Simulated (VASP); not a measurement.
Input of a VASP 6.6.1 run:

INCAR

```
SYSTEM = ZrTeSe
ALGO = Normal
DIPOL = 0.5 0.5 0.258
EDIFF = 1E-6
ENCUT = 400
GGA = PE
GGA_COMPAT = .False.
IDIPOL = 3
ISIF = 2
ISMEAR = 0
IVDW = 12
LASPH = .True.
LCHARG = .False.
LDIPOL = .True.
LREAL = .False.
LWAVE = .False.
NBANDS = 19
NELM = 120
NELMDL = -8
PREC = Accurate
SIGMA = 0.1
```

The input KPOINTS:

```
k-points
0
Gamma
  9 9 1
  0 0 0
```

File POSCAR:

```
ZrTeSe
1.0
    3.8278358438      0.0000000000      0.0000000000
   -1.9139179219      3.3150030823      0.0000000000
    0.0000000000      0.0000000000     24.3134887901
Zr Se Te
1 1 1
Direct
    0.0000000000      0.0000000000      0.2633717059
    0.3333333333      0.6666666667      0.3251999112
    0.6666666667      0.3333333333      0.1850824470
```

Potentials or basis: VASP PAW PBE potentials, release 64 (Zr_sv, Se, Te).

Run with:

```sh
$ cat potpaw_PBE.64/Zr_sv/POTCAR potpaw_PBE.64/Se/POTCAR potpaw_PBE.64/Te/POTCAR > POTCAR
$ mpirun -np 1 vasp_std > vasp.out
```

(1) Estimate the band gap on the k mesh.

(2) Estimate the dispersion energy per atom.

(3) Predict the largest force.

Results:

(1) zero (band 12 reaches -1.66 eV, above the bottom of band 13 at -2.01 eV).

(2) -0.300 eV.

(3) 0.008 eV/Å.

Caveat: spin-orbit coupling is left out, which moves the levels of the heavy elements.

The PBE+D3(BJ) single point behind this (3 atoms in its input) needed 64 s of wall time on one MPI rank of AMD EPYC 9R45 (Zen 5). The host was shared, so the time is rough.
